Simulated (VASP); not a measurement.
# Ta (P6_3/mmc) in VASP: single point with HSE06

Aim: the single point of Ta with HSE06.

All numbers are computed with VASP 6.6.1; they aren't measurements. Logs are shortened: lines on timing, memory, paths and dates and some standing lists are left out, and cuts for length are marked.

### 1 The cell of the first run

Symmetry: P6_3/mmc, No. 194, hexagonal system. Conventional cell: a = 2.899 Å, b = 2.899 Å, c = 5.151 Å, α = 90.00°, β = 90.00°, γ = 120.00°. Ta (site symmetry -6m2) has 12 Ta at 2.90 to 3.07 Å within 3.8 Å.

This isn't the form of Ta at room conditions, which is bcc.

### 2 Single point, HSE06

The input, POSCAR:

```
Ta
1.0
    2.8986915389      0.0000000000      0.0000000000
   -1.4493457695      2.5103405104      0.0000000000
    0.0000000000      0.0000000000      5.1508768352
Ta
2
Direct
    0.3333333333      0.6666666667      0.2500000000
    0.6666666667      0.3333333333      0.7500000000
```

The input, INCAR.step1:

```
  PREC = Accurate
  ENCUT = 520
  EDIFF = 1E-5
  ISMEAR = -1
  SIGMA = 0.1
  LREAL = False
  LASPH = True
  NELM = 80
  ALGO = Normal
  ISIF = 2
  LWAVE = True
  GGA = PE
  NBANDS = 18
```

The input, INCAR.step2:

```
  PREC = Accurate
  ENCUT = 520
  EDIFF = 1E-6
  ISMEAR = -1
  SIGMA = 0.1
  LREAL = False
  LASPH = True
  NELM = 80
  ALGO = Normal
  ISIF = 2
  LWAVE = False
  LCHARG = True
  GGA = PE
  LHFCALC = True
  HFSCREEN = 0.2079
  PRECFOCK = Normal
  LELF = True
  LVHAR = True
  ISTART = 1
  NBANDS = 18
```

The input, KPOINTS:

```
Automatic mesh
0
Gamma
  6 6 3
```

Potentials or basis: VASP PAW PBE potentials, release 64 (Ta_pv).

Started as:

```sh
cat potpaw_PBE.64/Ta_pv/POTCAR > POTCAR
cp INCAR.step1 INCAR
mpirun -np 1 vasp_std > vasp.out
cp INCAR.step2 INCAR
mpirun -np 1 vasp_std > vasp.out
```

OUTCAR:

```text
PREC = Accurate
   ENCUT = 520
   EDIFF = 1E-6
   ISMEAR = -1
   LREAL = False
   LASPH = True
   NELM = 80
   ISIF = 2
   GGA = PE
   LHFCALC = True
   HFSCREEN = 0.2079
   PRECFOCK = Normal
   ISTART = 1

 ion  position               nearest neighbor table
   1  0.333  0.667  0.250-   2 3.07   2 3.07   2 3.07   2 3.07   2 3.07   2 3.07
   2  0.667  0.333  0.750-   1 3.07   1 3.07   1 3.07   1 3.07   1 3.07   1 3.07

  LATTYP: Found a hexagonal cell.
 ALAT       =     2.8986915389
 C/A-ratio  =     1.7769661815

  Lattice vectors:

 A1 = (   2.8986915389,   0.0000000000,   0.0000000000)
 A2 = (  -1.4493457695,   2.5103405104,   0.0000000000)
 A3 = (   0.0000000000,   0.0000000000,   5.1508768352)

Analysis of symmetry for initial positions (statically):
=====================================================================
 Subroutine PRICEL returns:
 Original cell was already a primitive cell.

 Routine SETGRP: Setting up the symmetry group for a
 hexagonal supercell.

 Subroutine GETGRP returns: Found 24 space group operations
 (whereof 12 operations were pure point group operations)
 out of a pool of 24 trial point group operations.

The static configuration has the point symmetry D_3d.
 The point group associated with its full space group is D_6h.

Analysis of symmetry for dynamics (positions and initial velocities):
=====================================================================
 Subroutine PRICEL returns:
 Original cell was already a primitive cell.

 Routine SETGRP: Setting up the symmetry group for a
 hexagonal supercell.

 Subroutine GETGRP returns: Found 24 space group operations
 (whereof 12 operations were pure point group operations)
 out of a pool of 24 trial point group operations.

The dynamic configuration has the point symmetry D_3d.
 The point group associated with its full space group is D_6h.

 Subroutine INISYM returns: Found 24 space group operations
 (whereof 12 operations are pure point group operations),
 and found     1 'primitive' translations

----------------------------------------------------------------------------------------

                                     Primitive cell

[... 79 lines left out ...]
   EDIFF  = 0.1E-05   stopping-criterion for ELM
   LREAL  =      F    real-space projection
   EDIFFG = 0.1E-04   stopping-criterion for IOM
   NSW    =      0    number of steps for IOM
   IBRION =     -1    ionic relax: 0-MD 1-quasi-New 2-CG
   NFREE  =      0    steps in history (QN), initial steepest desc. (CG)
   ISIF   =      2    stress and relaxation
   ISYM   =      3    0-nonsym 1-usesym 2-fastsym
   POTIM  = 0.5000    time-step for ionic-motion
   TEBEG  =    0.0;   TEEND  =   0.0 temperature during run
   PSTRESS=    0.0 pullay stress
   NELECT =      22.0000    total number of electrons
   NUPDOWN=      -1.0000    fix difference up-down
   EMIN   =  10.00;   EMAX   =-10.00  energy-range for DOS
   EFERMI =   0.00;   METHOD = LEGACY
   ISMEAR =    -1;   SIGMA  =   0.10  broadening in eV -4-tet -1-fermi 0-gaus
   EFERMI_NEDOS =   21; number of points for ismear=-14 and -15
   IALGO  =     38    algorithm
   IMIX   =      1    mixing-type and parameters
     AMIX     =   0.40;   BMIX     =  1.00
     AMIX_MAG =   1.60;   BMIX_MAG =  1.00
  volume/ion in A,a.u.               =      18.74       126.47
  Fermi-wavevector in a.u.,A,eV,Ry     =   1.370704  2.590256 25.563040  1.878830
  Thomas-Fermi vector in A             =   2.496467
   LORBIT       =      0    0 simple, 1 ext, 2 COOP (PROOUT), +10 PAW based schemes
   GGA     = PE    functional components
   LHFCALC =     T    Hartree Fock is set to
   PRECFOCK=normal    Normal, Fast or Accurate (Low or Medium for compatibility)
   ENCUT4O =  -1.0   cutoff for four orbital integrals eV
   NKREDX  =     1    reduce k-point grid by
   NKREDY  =     1    reduce k-point grid by
   NKREDZ  =     1    reduce k-point grid by
   AEXX    =    0.2500 exact exchange contribution
   HFSCREEN=    0.2079 screening length (either q_TF or 0.3 A-1)
   HFSCREENC=   0.2079 screening length for correlation (either q_TF or 0.3 A-1)
   ENCUTFOCK=  -1.0 apply spherical cutoff to Coloumb kernel
   IVDW    =     0    specifies the selected vdW correction
   LEPSILON=     F    determine dielectric tensor
   LRPA    =     F    only Hartree local field effects (RPA)
 non-spin polarized calculation
  energy-cutoff  :      520.00
  volume of cell :       37.48
 maximum number of plane-waves:      1039
 NGX is ok and might be reduce to    24

 number of electron      22.0000003 magnetization

 Free energy of the ion-electron system (eV)
  ---------------------------------------------------
  ext. energy  EPLUGINS =         0.00000000
  ---------------------------------------------------
  free energy    TOTEN  =       -26.38105911 eV

  energy without entropy =      -26.30996880  energy(sigma->0) =      -26.34551395

 E-fermi :   5.4452     XC(G=0): -10.1503

 val. band max:        5.4231022285   @ k =   0.3333   0.0000   0.3333
 cond. band min:       5.5482660832   @ k =   0.3333   0.1667   0.3333
 fundamental gap:      0.1251638546
 Fermi energy:         5.4452274455

 k-point     1 :       0.0000    0.0000    0.0000
  band No.  band energies     occupation
      1     -31.6589      2.00000
      2     -30.6914      2.00000
      3     -30.5916      2.00000
      4     -30.5916      2.00000
      5     -30.5042      2.00000
      6     -30.5042      2.00000
[... 271 lines left out ...]
      5     -30.8665      2.00000
      6     -30.8665      2.00000
[... 10 lines left out ...]
     17      14.3117      0.00000
     18      14.3117      0.00000

------------------------ aborting loop because EDIFF is reached ----------------------------------------

  FORCE on cell =-STRESS in cart. coord.  units (eV):
  Direction    XX          YY          ZZ          XY          YZ          ZX
  --------------------------------------------------------------------------------------
  -------------------------------------------------------------------------------------
  Total       -0.7821590     -0.7821590     -0.9461825      0.0000000      0.0000000     -0.0000000
  in kB      -33.4341126    -33.4341126    -40.4454497      0.0000000      0.0000000     -0.0000000
  external PRESSURE =     -35.7712250 kB  Pullay stress =       0.0000000 kB

 VOLUME and BASIS-vectors are now :
 -----------------------------------------------------------------------------
  energy-cutoff  :      520.00
  volume of cell :       37.48
      direct lattice vectors                 reciprocal lattice vectors
     2.898691539  0.000000000  0.000000000     0.344983240  0.199176167  0.000000000
    -1.449345770  2.510340510  0.000000000     0.000000000  0.398352333  0.000000000
     0.000000000  0.000000000  5.150876835     0.000000000  0.000000000  0.194141703

 POSITION                                       TOTAL-FORCE (eV/Angst)
 -----------------------------------------------------------------------------------
     -0.00000      1.67356      1.28772        -0.000000      0.000000     -0.000000
      1.44935      0.83678      3.86316         0.000000     -0.000000      0.000000
 -----------------------------------------------------------------------------------
    total drift:                                0.000000      0.000000     -0.000000

  FREE ENERGIE OF THE ION-ELECTRON SYSTEM (eV)
  ---------------------------------------------------
  free  energy   TOTEN  =       -26.3810591092 eV

  energy  without entropy=      -26.3099687963  energy(sigma->0) =      -26.34551395
```

OUTCAR.step1:

```text
PREC = Accurate
   ENCUT = 520
   EDIFF = 1E-5
   ISMEAR = -1
   LREAL = False
[... 506 lines left out ...]
     -0.00000      1.67356      1.28772        -0.000000      0.000000      0.000000
      1.44935      0.83678      3.86316         0.000000     -0.000000      0.000000
 -----------------------------------------------------------------------------------
    total drift:                               -0.000000      0.000000     -0.000000

  FREE ENERGIE OF THE ION-ELECTRON SYSTEM (eV)
  ---------------------------------------------------
  free  energy   TOTEN  =       -23.1046820012 eV

  energy  without entropy=      -23.0267047811  energy(sigma->0) =      -23.06569339
```

Wall time 28 min (1 thread of Intel Xeon Platinum 8259CL at 2.50GHz (Skylake/Cascade Lake), shared host); peak memory 0.26 GiB.

Results:

| Quantity | Value |
| --- | --- |
| Free energy | -26.3811 eV |
| Pressure | -3.6 GPa |
| Band gap on the k mesh | zero (bands 11 and 12 overlap by 1.80 eV) |

Levels at points of the mesh, in eV from the Fermi level:
```tsv
k point	band 8	band 9	band 10	band 11	band 12	band 13	band 14	band 15
(0.00, 0.00, 0.00)	-5.67	-0.63	-0.53	0.95	0.95	1.66	1.66	3.76
(0.50, 0.00, 0.00)	-4.47	-3.78	-0.79	-0.32	0.69	1.40	6.49	7.27
```

Caveat: the k points lie up to 0.42 Å⁻¹ apart, too coarse for converged energies and pressures of a metal; the PAW data sets were made with another functional, which shifts forces and pressure a little; spin-orbit coupling is left out, which moves the levels of the heavy elements.

The gap in the log of VASP goes by the Fermi energy; the results here count the filled bands.